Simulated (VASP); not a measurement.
# Ti2HC (R-3m) in VASP: further runs, part 2 of 2

VASP 6.6.1.

### Step 3. Single point, PBEsol (strained and its atoms moved)

Input file INCAR:

```
SYSTEM = Ti2HC
PREC = Accurate
ENCUT = 520
EDIFF = 1E-7
ISMEAR = 0
SIGMA = 0.1
LREAL = .False.
LASPH = .True.
NELM = 60
ALGO = Normal
ISIF = 2
LWAVE = .False.
LCHARG = .False.
GGA = PS
NBANDS = 22
```

Input file KPOINTS:

```
regular mesh
0
Gamma
  15 15 15
  0 0 0
```

Input file POSCAR:

```
Ti2HC
1.0
    1.6158157094      0.9328916348      4.9321097834
   -1.6158157094      0.9328916348      4.9321097834
    0.0000000000     -1.8657832695      4.9321097834
Ti H C
2 1 1
Direct
    0.7708011706      0.7708011706      0.7708011706
    0.2291988294      0.2291988294      0.2291988294
    0.0000000000      0.0000000000      0.0000000000
    0.5000000000      0.5000000000      0.5000000000
```

Potentials or basis: VASP PAW PBE potentials, release 64 (Ti_sv, H, C).

Launch:

```console
$ cat potpaw_PBE.64/Ti_sv/POTCAR potpaw_PBE.64/H/POTCAR potpaw_PBE.64/C/POTCAR > POTCAR
$ mpirun -np 1 vasp_std > vasp.out
```

OUTCAR:

```text
SYSTEM = Ti2HC
   PREC = Accurate
   ENCUT = 520
   EDIFF = 1E-7
   ISMEAR = 0
   LREAL = .False.
   LASPH = .True.
   NELM = 60
   ISIF = 2
   GGA = PS

 ion  position               nearest neighbor table
   1  0.771  0.771  0.771-   4 2.08   4 2.08   4 2.08   2 2.63   2 2.63   2 2.63
   2  0.229  0.229  0.229-   4 2.08   4 2.08   4 2.08   1 2.63   1 2.63   1 2.63
   3  0.000  0.000  0.000-
   4  0.500  0.500  0.500-   2 2.08   1 2.08   2 2.08   2 2.08   1 2.08   1 2.08

  LATTYP: Found a trigonal (rhomboedric) cell.
 ALAT       =     5.2732204699
 COS(alpha) =     0.8122146148

  Lattice vectors:

 A1 = (   1.6158157094,   0.9328916348,   4.9321097834)
 A2 = (  -1.6158157094,   0.9328916348,   4.9321097834)
 A3 = (   0.0000000000,  -1.8657832695,   4.9321097834)

Analysis of symmetry for initial positions (statically):
=====================================================================
 Subroutine PRICEL returns:
 Original cell was already a primitive cell.

 Routine SETGRP: Setting up the symmetry group for a
 trigonal (rhombohedral) supercell.

 Subroutine GETGRP returns: Found 12 space group operations
 (whereof 12 operations were pure point group operations)
 out of a pool of 12 trial point group operations.

The static configuration has the point symmetry D_3d.

Analysis of symmetry for dynamics (positions and initial velocities):
=====================================================================
 Subroutine PRICEL returns:
 Original cell was already a primitive cell.

 Routine SETGRP: Setting up the symmetry group for a
 trigonal (rhombohedral) supercell.

 Subroutine GETGRP returns: Found 12 space group operations
 (whereof 12 operations were pure point group operations)
 out of a pool of 12 trial point group operations.

The dynamic configuration has the point symmetry D_3d.

 Subroutine INISYM returns: Found 12 space group operations
 (whereof 12 operations are pure point group operations),
 and found     1 'primitive' translations
[... 112 lines left out ...]
   EMIN   =  10.00;   EMAX   =-10.00  energy-range for DOS
   EFERMI =   0.00;   METHOD = LEGACY
   ISMEAR =     0;   SIGMA  =   0.10  broadening in eV -4-tet -1-fermi 0-gaus
   EFERMI_NEDOS =   21; number of points for ismear=-14 and -15
   IALGO  =     38    algorithm
   IMIX   =      4    mixing-type and parameters
     AMIX     =   0.40;   BMIX     =  1.00
     AMIX_MAG =   1.60;   BMIX_MAG =  1.00
  volume/ion in A,a.u.               =      11.15        75.26
  Fermi-wavevector in a.u.,A,eV,Ry     =   1.418203  2.680016 27.365406  2.011301
  Thomas-Fermi vector in A             =   2.539353
   LORBIT       =      0    0 simple, 1 ext, 2 COOP (PROOUT), +10 PAW based schemes
   GGA     = PS    functional components
   LHFCALC =     F    Hartree Fock is set to
   AEXX    =    0.0000 exact exchange contribution
   IVDW    =     0    specifies the selected vdW correction
   LEPSILON=     F    determine dielectric tensor
   LRPA    =     F    only Hartree local field effects (RPA)
 non-spin polarized calculation
 Gauss-broadening in eV      SIGMA  =   0.10
  energy-cutoff  :      520.00
  volume of cell :       44.61
 maximum number of plane-waves:      1221
   NGX = 19   NGY = 19   NGZ = 19

 number of electron      28.9999997 magnetization

 Free energy of the ion-electron system (eV)
  ---------------------------------------------------
  ext. energy  EPLUGINS =         0.00000000
  ---------------------------------------------------
  free energy    TOTEN  =       -31.80581876 eV

  energy without entropy =      -31.79244809  energy(sigma->0) =      -31.79913342

 E-fermi :   7.4691     XC(G=0): -11.5340

 val. band max:        7.4653389903   @ k =   0.2000   0.2000   0.0667
 cond. band min:       7.4704595718   @ k =   0.2667   0.2000   0.1333
 fundamental gap:      0.0051205815
 Fermi energy:         7.4690590380

 k-point     1 :       0.0000    0.0000    0.0000
  band No.  band energies     occupation
      1     -49.0748      2.00000
      2     -48.8651      2.00000
      3     -25.7860      2.00000
      4     -25.3274      2.00000
      5     -25.3274      2.00000
      6     -25.1293      2.00000
[... 589 lines left out ...]
     21      11.5326      0.00000
     22      13.4108      0.00000

 [... further k-points ...]
[... 5 lines left out ...]
  --------------------------------------------------------------------------------------
  -------------------------------------------------------------------------------------
  Total       -1.8720564     -1.8720564      1.2815832      0.0000000      0.0000000      0.0000000
  in kB      -67.2391951    -67.2391951     46.0309970      0.0000000      0.0000000      0.0000000
  external PRESSURE =     -29.4824644 kB  Pullay stress =       0.0000000 kB

 VOLUME and BASIS-vectors are now :
 -----------------------------------------------------------------------------
  energy-cutoff  :      520.00
  volume of cell :       44.61
      direct lattice vectors                 reciprocal lattice vectors
     1.615815709  0.932891635  4.932109783     0.309441230  0.178655977  0.067584330
    -1.615815709  0.932891635  4.932109783    -0.309441230  0.178655977  0.067584330
     0.000000000 -1.865783270  4.932109783     0.000000000 -0.357311954  0.067584330

 POSITION                                       TOTAL-FORCE (eV/Angst)
 -----------------------------------------------------------------------------------
      0.00000      0.00000     11.40503         0.000000     -0.000000     -3.453161
      0.00000      0.00000      3.39130         0.000000      0.000000      3.453161
      0.00000      0.00000      0.00000         0.000000      0.000000      0.000000
      0.00000      0.00000      7.39816         0.000000      0.000000      0.000000
 -----------------------------------------------------------------------------------
    total drift:                               -0.000000      0.000000     -0.000000

  FREE ENERGIE OF THE ION-ELECTRON SYSTEM (eV)
  ---------------------------------------------------
  free  energy   TOTEN  =       -31.8058187550 eV

  energy  without entropy=      -31.7924480919  energy(sigma->0) =      -31.79913342
```

OSZICAR:

```text
N       E                     dE             d eps       ncg     rms          rms(c)
DAV:   1     0.320732794042E+03    0.32073E+03   -0.14369E+04 15152   0.152E+03
DAV:   2     0.448197925905E+00   -0.32028E+03   -0.30890E+03 15636   0.459E+02
DAV:   3    -0.378072886410E+02   -0.38255E+02   -0.37746E+02 26334   0.137E+02
DAV:   4    -0.399653632555E+02   -0.21581E+01   -0.21519E+01 19506   0.319E+01
DAV:   5    -0.401028891291E+02   -0.13753E+00   -0.13751E+00 21806   0.612E+00    0.225E+01
DAV:   6    -0.319209355352E+02    0.81820E+01   -0.49547E+01 20338   0.584E+01    0.582E+00
DAV:   7    -0.318363376302E+02    0.84598E-01   -0.33357E+00 19764   0.144E+01    0.418E+00
DAV:   8    -0.318151452206E+02    0.21192E-01   -0.58696E-01 20818   0.459E+00    0.821E-01
DAV:   9    -0.318041525294E+02    0.10993E-01   -0.77871E-02 23424   0.134E+00    0.532E-01
DAV:  10    -0.318065469384E+02   -0.23944E-02   -0.16381E-02 19626   0.111E+00    0.225E-01
DAV:  11    -0.318057735657E+02    0.77337E-03   -0.32353E-03 18646   0.365E-01    0.566E-02
DAV:  12    -0.318058330821E+02   -0.59516E-04   -0.36577E-04 20370   0.131E-01    0.314E-02
DAV:  13    -0.318058195876E+02    0.13495E-04   -0.47889E-05 23408   0.442E-02    0.688E-03
DAV:  14    -0.318058189890E+02    0.59863E-06   -0.24410E-06 18396   0.135E-02    0.248E-03
DAV:  15    -0.318058187749E+02    0.21408E-06   -0.37704E-07 16154   0.462E-03    0.950E-04
DAV:  16    -0.318058187550E+02    0.19896E-07   -0.52894E-08 11666   0.225E-03
   1 F= -.31805819E+02 E0= -.31799133E+02  d E =-.133707E-01
```

Wall time 5.4 min (1 thread of Intel Xeon 6975P-C (Granite Rapids), shared host); peak memory 0.48 GiB.

Results:

| Property | Result |
| --- | --- |
| Free energy | -31.8058 eV |
| Pressure | -2.9 GPa |
| Largest force | 3.453 eV/Å |
| Band gap on the k mesh | zero (an odd number of electrons rules out a gap without spin polarisation) |

Forces on the atoms (eV/Å):
```
Ti   0.000  0.000 -3.453
Ti   0.000  0.000  3.453
H    0.000  0.000  0.000
C    0.000  0.000  0.000
```

Caveat: the cell differs from its parent crystal (strained and its atoms moved); the stress differs along the axes, from -7 to 5 GPa; the PAW data sets were made with another functional, which shifts forces and pressure a little; an odd number of electrons without spin polarisation forces a metal; a magnetic or distorted state may lie lower.
